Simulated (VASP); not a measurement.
Set up this calculation in VASP 6.6.1, as the native input.

- Task: single point
- Functional: PBE
- Potentials or basis: VASP PAW PBE potentials, release 64 (Cs_sv, Cl)
- Cutoff: 500 eV
- k mesh: 1 × 1 × 1
- Occupations: fermi-dirac, width 0.1 eV
- Spin: collinear spin, ferromagnetic start
- Starting moments: [0.0, 5.0] μB
- Dipole correction: no
- Further INCAR settings: ALGO = Normal; EDIFF = 1e-06; NBANDS = 19

The structure of CsCl lies in POSCAR:

```
CsCl
1.0
    0.0000000000      3.5065508129      3.5065508129
    3.5065508129      0.0000000000      3.5065508129
    3.5065508129      3.5065508129      0.0000000000
Cs Cl
1 1
Direct
    0.0000000000      0.0000000000      0.0000000000
    0.5000000000      0.5000000000      0.5000000000
```

These files were run (other wordings do the same):

INCAR

```
PREC = Accurate
ENCUT = 500
EDIFF = 1E-6
ISMEAR = -1
SIGMA = 0.1
LREAL = F
LASPH = T
NELM = 200
ALGO = Normal
ISIF = 2
LWAVE = F
LCHARG = F
ISPIN = 2
MAGMOM = 0 5
LORBIT = 11
GGA = PE
NBANDS = 19
GGA_COMPAT = F
```

KPOINTS

```
regular mesh
0
Gamma
  1 1 1
```

Potentials or basis: VASP PAW PBE potentials, release 64 (Cs_sv, Cl).

The run is started by

```console
$ cat potpaw_PBE.64/Cs_sv/POTCAR potpaw_PBE.64/Cl/POTCAR > POTCAR
$ mpirun -np 1 vasp_gam > vasp.out
```

It gave:

The pressure is 8.0 GPa. The band gap on the k mesh is 4.25 eV. The net moment is 0.00 μB per cell and the valence electrons inside the program's atomic spheres are Cs 6.63; Cl 5.25.

Caveat: the k points lie up to 1.55 Å⁻¹ apart; spin-orbit coupling is left out, which moves the levels of the heavy elements.

Run time: 9 s on 1 thread of Intel(R) Xeon(R) 6975P-C (Granite Rapids) (shared host), peak memory 0.22 GiB.
